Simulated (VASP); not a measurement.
# CoSi (P2_13) in VASP: further runs

The runs below take CoSi through single point, relaxation of the atoms, with PBE.

Program: VASP 6.6.1. These are calculated values, not measurements. Logs are shortened: lines on timing, memory, paths and dates and some standing lists are left out, and cuts for length are marked.

## (1) The cell of the first run

Symmetry: P2_13, No. 198, cubic system. The conventional cell has a = 4.431 Å, b = 4.431 Å, c = 4.431 Å, α = 90.00°, β = 90.00°, γ = 90.00°. Co (site symmetry 3) has 7 Si at 2.32 to 2.43 Å and 6 Co at 2.72 Å within 3.1 Å. Within 3.1 Å of Si (site symmetry 3) lie 7 Co at 2.32 to 2.43 Å and 6 Si at 2.74 Å.

## (2) Single point, PBE

Input file INCAR:

```
SYSTEM = CoSi
PREC     = Accurate       ! precision mode
ENCUT    = 520            ! plane-wave cutoff, eV
EDIFF    = 1E-6           ! SCF threshold, eV
ISMEAR   = 0              ! smearing method
SIGMA    = 0.1            ! smearing width, eV
LREAL    = .FALSE.        ! projectors in reciprocal space
LASPH    = .TRUE.         ! aspherical terms in the spheres
NELM     = 80             ! most SCF steps
ALGO     = Normal         ! electronic algorithm
ISIF     = 2              ! what is computed and relaxed
LWAVE    = .FALSE.        ! write WAVECAR
LCHARG   = .FALSE.        ! write CHGCAR
GGA      = PE             ! functional
NBANDS   = 36             ! bands
```

Input file KPOINTS:

```
regular mesh
0
G
  8 8 8
  0 0 0
```

Input file POSCAR:

```
CoSi
1.0
    4.4308490736      0.0000000000      0.0000000000
    0.0000000000      4.4308490736      0.0000000000
    0.0000000000      0.0000000000      4.4308490736
Co Si
4 4
Direct
    0.1450189119      0.1450189119      0.1450189119
    0.3549810881      0.8549810881      0.6450189119
    0.6450189119      0.3549810881      0.8549810881
    0.8549810881      0.6450189119      0.3549810881
    0.8431597104      0.8431597104      0.8431597104
    0.6568402896      0.1568402896      0.3431597104
    0.3431597104      0.6568402896      0.1568402896
    0.1568402896      0.3431597104      0.6568402896
```

Potentials or basis: VASP PAW PBE potentials, release 64 (Co, Si).

Started as:

```sh
$ cat potpaw_PBE.64/Co/POTCAR potpaw_PBE.64/Si/POTCAR > POTCAR
$ mpirun -np 1 vasp_std > vasp.out
```

OUTCAR:

```text
SYSTEM = CoSi
   PREC = Accurate
   ENCUT = 520
   EDIFF = 1E-6
   ISMEAR = 0
   LREAL = .FALSE.
   LASPH = .TRUE.
   NELM = 80
   ISIF = 2
   GGA = PE

 ion  position               nearest neighbor table
   1  0.145  0.145  0.145-   5 2.32   6 2.34   7 2.34   8 2.34   7 2.43   8 2.43   6 2.43   3 2.72
                             4 2.72   2 2.72   2 2.72   4 2.72   3 2.72
   2  0.355  0.855  0.645-   6 2.32   5 2.34   7 2.34   8 2.34   7 2.43   8 2.43   5 2.43   1 2.72
                             1 2.72   3 2.72   3 2.72   4 2.72   4 2.72
   3  0.645  0.355  0.855-   7 2.32   6 2.34   5 2.34   8 2.34   8 2.43   6 2.43   5 2.43   1 2.72
                             4 2.72   2 2.72   2 2.72   4 2.72   1 2.72
   4  0.855  0.645  0.355-   8 2.32   6 2.34   7 2.34   5 2.34   6 2.43   5 2.43   7 2.43   1 2.72
                             3 2.72   2 2.72   1 2.72   2 2.72   3 2.72
   5  0.843  0.843  0.843-   1 2.32   2 2.34   3 2.34   4 2.34   3 2.43   4 2.43   2 2.43   6 2.74
                             7 2.74   8 2.74   6 2.74   8 2.74   7 2.74
   6  0.657  0.157  0.343-   2 2.32   1 2.34   3 2.34   4 2.34   3 2.43   4 2.43   1 2.43   8 2.74
                             5 2.74   5 2.74   7 2.74   7 2.74   8 2.74
   7  0.343  0.657  0.157-   3 2.32   2 2.34   1 2.34   4 2.34   4 2.43   2 2.43   1 2.43   8 2.74
                             5 2.74   8 2.74   6 2.74   6 2.74   5 2.74
   8  0.157  0.343  0.657-   4 2.32   2 2.34   3 2.34   1 2.34   2 2.43   1 2.43   3 2.43   7 2.74
                             5 2.74   7 2.74   5 2.74   6 2.74   6 2.74

  LATTYP: Found a simple cubic cell.
 ALAT       =     4.4308490736

  Lattice vectors:

 A1 = (   4.4308490736,   0.0000000000,   0.0000000000)
 A2 = (   0.0000000000,   4.4308490736,   0.0000000000)
 A3 = (   0.0000000000,   0.0000000000,   4.4308490736)

Analysis of symmetry for initial positions (statically):
=====================================================================
 Subroutine PRICEL returns:
 Original cell was already a primitive cell.

 Routine SETGRP: Setting up the symmetry group for a
 simple cubic supercell.

 Subroutine GETGRP returns: Found 12 space group operations
 (whereof  3 operations were pure point group operations)
 out of a pool of 48 trial point group operations.

The static configuration has the point symmetry C_3 .
 The point group associated with its full space group is T   .

Analysis of symmetry for dynamics (positions and initial velocities):
=====================================================================
 Subroutine PRICEL returns:
 Original cell was already a primitive cell.

 Routine SETGRP: Setting up the symmetry group for a
 simple cubic supercell.

 Subroutine GETGRP returns: Found 12 space group operations
 (whereof  3 operations were pure point group operations)
 out of a pool of 48 trial point group operations.

The dynamic configuration has the point symmetry C_3 .
 The point group associated with its full space group is T   .

 Subroutine INISYM returns: Found 12 space group operations
 (whereof  3 operations are pure point group operations),
 and found     1 'primitive' translations

----------------------------------------------------------------------------------------

                                     Primitive cell

  volume of cell :      86.9883

  direct lattice vectors                    reciprocal lattice vectors
     4.430849074  0.000000000  0.000000000     0.225690377  0.000000000  0.000000000
     0.000000000  4.430849074  0.000000000     0.000000000  0.225690377  0.000000000
     0.000000000  0.000000000  4.430849074     0.000000000  0.000000000  0.225690377

  length of vectors
     4.430849074  4.430849074  4.430849074     0.225690377  0.225690377  0.225690377

  position of ions in fractional coordinates (direct lattice)
     0.145018912  0.145018912  0.145018912
     0.354981088  0.854981088  0.645018912
     0.645018912  0.354981088  0.854981088
     0.854981088  0.645018912  0.354981088
     0.843159710  0.843159710  0.843159710
     0.656840290  0.156840290  0.343159710
     0.343159710  0.656840290  0.156840290
     0.156840290  0.343159710  0.656840290

  ion indices of the primitive-cell ions
   primitive index   ion index
                 1           1
                 2           2
                 3           3
                 4           4
                 5           5
                 6           6
                 7           7
                 8           8

----------------------------------------------------------------------------------------

 KPOINTS: regular mesh

Automatic generation of k-mesh.
 Grid dimensions read from file:
 generate k-points for:    8    8    8

 Generating k-lattice:

  Cartesian coordinates                     Fractional coordinates (reciprocal lattice)
     0.028211297  0.000000000  0.000000000     0.125000000  0.000000000  0.000000000
     0.000000000  0.028211297  0.000000000     0.000000000  0.125000000  0.000000000
     0.000000000  0.000000000  0.028211297     0.000000000  0.000000000  0.125000000

  Length of vectors
     0.028211297  0.028211297  0.028211297

  Shift w.r.t. Gamma in fractional coordinates (k-lattice)
     0.000000000  0.000000000  0.000000000

 Subroutine IBZKPT returns following result:
 ===========================================

 Found     45 irreducible k-points:

 Following reciprocal coordinates:
            Coordinates               Weight
  0.000000  0.000000  0.000000      1.000000
  0.125000  0.000000  0.000000      6.000000
  0.250000  0.000000  0.000000      6.000000
  0.375000  0.000000  0.000000      6.000000
  0.500000  0.000000  0.000000      3.000000
  0.125000  0.125000  0.000000     12.000000
[... 16 lines left out ...]
  0.250000  0.125000  0.125000     24.000000
  0.375000  0.125000  0.125000     24.000000
 [... further k-points ...]
   k-points           NKPTS =     45   k-points in BZ     NKDIM =     45   number of bands    NBANDS=     36
   number of dos      NEDOS =    301   number of ions     NIONS =      8
   total plane-waves  NPLWV =  46656
   dimension x,y,z NGX =    36 NGY =   36 NGZ =   36
   dimension x,y,z NGXF=    72 NGYF=   72 NGZF=   72
   ions per type =               4   4
   NGX,Y,Z   is equivalent  to a cutoff of  13.51, 13.51, 13.51 a.u.
   NGXF,Y,Z  is equivalent  to a cutoff of  27.01, 27.01, 27.01 a.u.
 SYSTEM =  CoSi
   PREC   = accura    normal or accurate (medium, high low for compatibility)
   ISTART =      0    job   : 0-new  1-cont  2-samecut
   ICHARG =      2    charge: 1-file 2-atom 10-const
   ISPIN  =      1    spin polarized calculation?
   LNONCOLLINEAR =      F non collinear calculations
   LSORBIT =      F    spin-orbit coupling
   LASPH  =      T    aspherical Exc in radial PAW
   ENCUT  =  520.0 eV  38.22 Ry    6.18 a.u.   8.24  8.24  8.24*2*pi/ulx,y,z
   NELM   =     80;   NELMIN=  2; NELMDL= -5     # of ELM steps
   EDIFF  = 0.1E-05   stopping-criterion for ELM
   LREAL  =      F    real-space projection
   EDIFFG = 0.1E-04   stopping-criterion for IOM
   NSW    =      0    number of steps for IOM
   IBRION =     -1    ionic relax: 0-MD 1-quasi-New 2-CG
   NFREE  =      0    steps in history (QN), initial steepest desc. (CG)
   ISIF   =      2    stress and relaxation
   ISYM   =      2    0-nonsym 1-usesym 2-fastsym
   POTIM  = 0.5000    time-step for ionic-motion
   TEBEG  =    0.0;   TEEND  =   0.0 temperature during run
   PSTRESS=    0.0 pullay stress
   NELECT =      52.0000    total number of electrons
   NUPDOWN=      -1.0000    fix difference up-down
   EMIN   =  10.00;   EMAX   =-10.00  energy-range for DOS
   EFERMI =   0.00;   METHOD = LEGACY
   ISMEAR =     0;   SIGMA  =   0.10  broadening in eV -4-tet -1-fermi 0-gaus
   EFERMI_NEDOS =   21; number of points for ismear=-14 and -15
   IALGO  =     38    algorithm
   IMIX   =      4    mixing-type and parameters
     AMIX     =   0.40;   BMIX     =  1.00
     AMIX_MAG =   1.60;   BMIX_MAG =  1.00
  volume/ion in A,a.u.               =      10.87        73.38
  Fermi-wavevector in a.u.,A,eV,Ry     =   1.379079  2.606080 25.876342  1.901858
  Thomas-Fermi vector in A             =   2.504081
   LORBIT       =      0    0 simple, 1 ext, 2 COOP (PROOUT), +10 PAW based schemes
   GGA     = PE    functional components
   LHFCALC =     F    Hartree Fock is set to
   AEXX    =    0.0000 exact exchange contribution
   IVDW    =     0    specifies the selected vdW correction
   LEPSILON=     F    determine dielectric tensor
   LRPA    =     F    only Hartree local field effects (RPA)
 non-spin polarized calculation
 Gauss-broadening in eV      SIGMA  =   0.10
  energy-cutoff  :      520.00
  volume of cell :       86.99
 maximum number of plane-waves:      2360
 NGX is ok and might be reduce to    36
   NGX = 17   NGY = 17   NGZ = 17

 number of electron      52.0000004 magnetization

 Free energy of the ion-electron system (eV)
  ---------------------------------------------------
  ext. energy  EPLUGINS =         0.00000000
  ---------------------------------------------------
  free energy    TOTEN  =       -54.75144886 eV

  energy without entropy =      -54.74458139  energy(sigma->0) =      -54.74801512

 E-fermi :  12.1214     XC(G=0): -12.8669

 val. band max:       12.1020521433   @ k =   0.5000   0.5000   0.3750
 cond. band min:      12.2405863858   @ k =   0.3750   0.3750   0.3750
 fundamental gap:      0.1385342425
 Fermi energy:        12.1213893057

 k-point     1 :       0.0000    0.0000    0.0000
  band No.  band energies     occupation
      1      -1.5642      2.00000
      2       3.9299      2.00000
      3       3.9299      2.00000
      4       3.9299      2.00000
      5       6.6303      2.00000
      6       6.6303      2.00000
[... 28 lines left out ...]
     35      15.6770      0.00000
     36      16.9701      0.00000

 k-point     2 :       0.1250    0.0000    0.0000
  band No.  band energies     occupation
      1      -1.4478      2.00000
      2       3.1365      2.00000
      3       4.0043      2.00000
      4       4.5006      2.00000
      5       6.1965      2.00000
      6       6.7001      2.00000
[... 28 lines left out ...]
     35      16.0942      0.00000
     36      17.4054      0.00000

 k-point     3 :       0.2500    0.0000    0.0000
  band No.  band energies     occupation
      1      -1.1022      2.00000
      2       2.1551      2.00000
      3       4.2215      2.00000
      4       4.9542      2.00000
      5       5.9989      2.00000
      6       6.8530      2.00000
[... 28 lines left out ...]
     35      16.7901      0.00000
     36      17.4834      0.00000
[... 742 lines left out ...]
 k-point    23 :       0.2500    0.1250    0.1250
  band No.  band energies     occupation
      1      -0.8746      2.00000
      2       2.2589      2.00000
      3       3.5957      2.00000
      4       4.8525      2.00000
      5       6.0492      2.00000
      6       6.7168      2.00000
[... 28 lines left out ...]
     35      16.6370      0.00000
     36      17.2003      0.00000

 k-point    24 :       0.3750    0.1250    0.1250
  band No.  band energies     occupation
      1      -0.3173      2.00000
      2       1.3258      2.00000
      3       3.9586      2.00000
      4       4.8998      2.00000
      5       5.7634      2.00000
      6       6.4994      2.00000
[... 28 lines left out ...]
     35      16.9444      0.00000
     36      17.7541      0.00000

 [... further k-points ...]

------------------------ aborting loop because EDIFF is reached ----------------------------------------

  FORCE on cell =-STRESS in cart. coord.  units (eV):
  Direction    XX          YY          ZZ          XY          YZ          ZX
  --------------------------------------------------------------------------------------
  -------------------------------------------------------------------------------------
  Total       -0.0623261     -0.0623261     -0.0623261     -0.0000000     -0.0000000      0.0000000
  in kB       -1.1479413     -1.1479413     -1.1479413     -0.0000000     -0.0000000      0.0000000
  external PRESSURE =      -1.1479413 kB  Pullay stress =       0.0000000 kB

 VOLUME and BASIS-vectors are now :
 -----------------------------------------------------------------------------
  energy-cutoff  :      520.00
  volume of cell :       86.99
      direct lattice vectors                 reciprocal lattice vectors
     4.430849074  0.000000000  0.000000000     0.225690377  0.000000000  0.000000000
     0.000000000  4.430849074  0.000000000     0.000000000  0.225690377  0.000000000
     0.000000000  0.000000000  4.430849074     0.000000000  0.000000000  0.225690377

 POSITION                                       TOTAL-FORCE (eV/Angst)
 -----------------------------------------------------------------------------------
      0.64256      0.64256      0.64256         0.001046      0.001046      0.001046
      1.57287      3.78829      2.85798        -0.001046     -0.001046      0.001046
      2.85798      1.57287      3.78829         0.001046     -0.001046     -0.001046
      3.78829      2.85798      1.57287        -0.001046      0.001046     -0.001046
      3.73591      3.73591      3.73591         0.002038      0.002038      0.002038
      2.91036      0.69494      1.52049        -0.002038     -0.002038      0.002038
      1.52049      2.91036      0.69494         0.002038     -0.002038     -0.002038
      0.69494      1.52049      2.91036        -0.002038      0.002038     -0.002038
 -----------------------------------------------------------------------------------
    total drift:                               -0.000000      0.000000      0.000000

  FREE ENERGIE OF THE ION-ELECTRON SYSTEM (eV)
  ---------------------------------------------------
  free  energy   TOTEN  =       -54.7514488585 eV

  energy  without entropy=      -54.7445813850  energy(sigma->0) =      -54.74801512
```

Run time: 87 s. Hardware: 1 thread of Intel Xeon 6975P-C (Granite Rapids), shared host; peak memory 0.26 GiB.

Results:

```yaml
Free_energy: -54.7514 eV
Pressure: -0.1 GPa
Largest_force: 0.004 eV/Å
Band_gap_on_the_k_mesh: zero (bands 26 and 27 overlap by 0.21 eV)
```

Forces in eV/Å, atoms in the order of the input:
```
Co   0.001  0.001  0.001
Co  -0.001 -0.001  0.001
Co   0.001 -0.001 -0.001
Co  -0.001  0.001 -0.001
Si   0.002  0.002  0.002
Si  -0.002 -0.002  0.002
Si   0.002 -0.002 -0.002
Si  -0.002  0.002 -0.002
```

Caveat: the run has no spin polarisation. Spin polarisation is off, so any magnetic state and its effect on volume and gap are missing.

## (3) Relaxation of the atoms, PBE (9.57 Å³/atom)

This run uses another cell than the first one, of 9.57 Å³/atom.

Input file INCAR:

```
SYSTEM = CoSi
PREC = Accurate ; ENCUT = 520
EDIFF = 1E-6 ; ISMEAR = 0
SIGMA = 0.1 ; LREAL = .FALSE.
LASPH = .TRUE. ; NELM = 100
ALGO = Normal ; ISIF = 2
LWAVE = .FALSE. ; LCHARG = .FALSE.
GGA = PE ; IBRION = 2
NSW = 50 ; EDIFFG = -0.01
```

KPOINTS is that of step 2.

Input file POSCAR:

```
CoSi
1.0
    4.2460116343      0.0000000000      0.0000000000
    0.0000000000      4.2460116343      0.0000000000
    0.0000000000      0.0000000000      4.2460116343
Co Si
4 4
Direct
    0.1475963908      0.1475963908      0.1475963908
    0.3524036092      0.8524036092      0.6475963908
    0.6475963908      0.3524036092      0.8524036092
    0.8524036092      0.6475963908      0.3524036092
    0.8442228912      0.8442228912      0.8442228912
    0.6557771088      0.1557771088      0.3442228912
    0.3442228912      0.6557771088      0.1557771088
    0.1557771088      0.3442228912      0.6557771088
```

Potentials or basis: VASP PAW PBE potentials, release 64 (Co, Si).

Started as:

```sh
$ cat potpaw_PBE.64/Co/POTCAR potpaw_PBE.64/Si/POTCAR > POTCAR
$ mpirun -np 1 vasp_std > vasp.out
```

Run time: 3.1 min. Hardware: 1 thread of Intel Xeon 8259CL, shared host; peak memory 0.23 GiB.

It converged, with:

- Free energy: -53.6675 eV
- Energy gained by relaxing: 0.1 meV/atom
- Ionic steps: 3
- Pressure after relaxing: 37.7 GPa
- Largest force after relaxing: 0.008 eV/Å
- Band gap on the k mesh: zero (bands 26 and 27 overlap by 0.25 eV)

Forces in eV/Å, atoms in the order of the input:
```
Co   0.003  0.003  0.003
Co  -0.003 -0.003  0.003
Co   0.003 -0.003 -0.003
Co  -0.003  0.003 -0.003
Si  -0.005 -0.005 -0.005
Si   0.005  0.005 -0.005
Si  -0.005  0.005  0.005
Si   0.005 -0.005  0.005
```

The path:
```tsv
step	energy change (eV)	largest force (eV/Å)	pressure (GPa)
1	0.0000	0.0632	37.79
2	-0.0007	0.0185	37.72
3	-0.0007	0.0085	37.68
```

Final structure:
```yaml
crystal:
  lattice:
    - [4.24601, 0.00000, 0.00000]
    - [0.00000, 4.24601, 0.00000]
    - [0.00000, 0.00000, 4.24601]
  atoms:
    - { symbol: Co, position: [0.14813, 0.14813, 0.14813] }
    - { symbol: Co, position: [0.35187, 0.85187, 0.64813] }
    - { symbol: Co, position: [0.64813, 0.35187, 0.85187] }
    - { symbol: Co, position: [0.85187, 0.64813, 0.35187] }
    - { symbol: Si, position: [0.84458, 0.84458, 0.84458] }
    - { symbol: Si, position: [0.65542, 0.15542, 0.34458] }
    - { symbol: Si, position: [0.34458, 0.65542, 0.15542] }
    - { symbol: Si, position: [0.15542, 0.34458, 0.65542] }
```

Levels at points of the mesh, in eV from the Fermi level:
```
           k point  band 23  band 24  band 25  band 26  band 27  band 28  band 29  band 30
(0.00, 0.00, 0.00)    -0.95    -0.95    -0.01    -0.01    -0.01     3.10     3.10     3.10
(0.50, 0.00, 0.00)    -0.76    -0.76    -0.59    -0.59     1.16     1.16     1.93     1.93
(0.50, 0.50, 0.00)    -1.20    -1.20    -0.06    -0.06     0.73     0.73     2.52     2.52
(0.50, 0.50, 0.50)    -1.49    -1.49    -0.27    -0.27    -0.27    -0.27     6.29     6.29
```

Caveat: the run has no spin polarisation. Spin polarisation is off, so any magnetic state and its effect on volume and gap are missing.
